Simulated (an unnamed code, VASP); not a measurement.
# Y: VASP beside the unnamed code

File INCAR:

```
SYSTEM = Y
ALGO = Fast
EDIFF = 1E-6
ENCUT = 520
GGA = PE
ISIF = 2
ISMEAR = 0
LASPH = .True.
LCHARG = .False.
LREAL = .False.
LWAVE = .False.
NBANDS = 30
NELM = 80
PREC = Accurate
SIGMA = 0.2
```

File KPOINTS:

```
k-points
0
Gamma
  6 4 4
  0 0 0
```

Contents of POSCAR:

```
Y
1.0
    0.0000000000     -2.5311367328     -2.5316176098
    5.0618737249     -2.5311367328      2.5316176098
   -5.0618737249     -2.5311367328      2.5316176098
Y
4
Direct
    0.0000000000      0.0000000000      0.0000000000
    0.5000000000      1.0000000000      0.5000000000
    0.5000000000      0.5000000000      0.0000000000
    0.0000000000      0.5000000000      0.5000000000
```

Input for the unnamed code:

```yaml
crystal:
  lattice:
    - [0.0, -2.5311367328, -2.5316176098]
    - [5.0618737249, -2.5311367328, 2.5316176098]
    - [-5.0618737249, -2.5311367328, 2.5316176098]
  atoms:
    - { symbol: "Y", position: [0.0, 0.0, 0.0] }
    - { symbol: "Y", position: [0.5, 1.0, 0.5] }
    - { symbol: "Y", position: [0.5, 0.5, 0.0] }
    - { symbol: "Y", position: [0.0, 0.5, 0.5] }
basis:
  ecutwfc: 420
kpoints:
  mp_grid: { grid: [6, 4, 4] }
hamiltonian:
  xc: pbe
scf:
  occupations: { method: gaussian, width: 0.2 }
  lower_state_search: "off"
output:
  forces: true
  stress: true
  eigenvalues: true
```

Alike in both runs: task single point; functional PBE; k mesh 6 × 4 × 4; occupations gaussian, width 0.2 eV; no spin polarisation.

|  | VASP | unnamed code |
| --- | --- | --- |
| version | VASP 6.6.1 | unnamed code |
| potentials or method | VASP PAW PBE potentials, release 64 (Y_sv) | scalar-relativistic, plane waves, PAW |
| plane-wave cutoff (eV) | 520 | 420 |
| valence electrons in the cell | 44 | 44 |

The unnamed code gave:

| Quantity | Value |
| --- | --- |
| gap on the k mesh at the Fermi level (eV) | none |
| pressure (GPa) | 0.1 |
| traceless stress, the component that is largest in VASP (GPa) | -0.07 |

**Question.** Estimate VASP's values.

**Answer.** gap on the k mesh at the Fermi level (eV): none; pressure (GPa): 0.0; traceless stress, the component that is largest in VASP (GPa): -0.07.

A gap of «none» marks a metal or a gap that the smearing closes. With one functional, cell and mesh, what is left measures potentials, basis and numerics.

Run times:

|  | VASP | unnamed code |
| --- | --- | --- |
| wall time | not given | 10 s |
| run on | 1 core | 1 thread |
| processor | Intel Xeon 6975P-C (Granite Rapids) | Intel Xeon at 2.5 GHz (Skylake/Cascade Lake) |
| launch command | `mpirun -np 1 vasp_std > vasp.out` | `dft run input.yaml --threads 1 --pin off --max-ram 2560MiB --backend cpu --events-out ev --progress --plain --runs-dir out` |

Each time is that of a single run on a shared host, so it is rough. A time includes anything else that the run computed. The unnamed code was a development build.
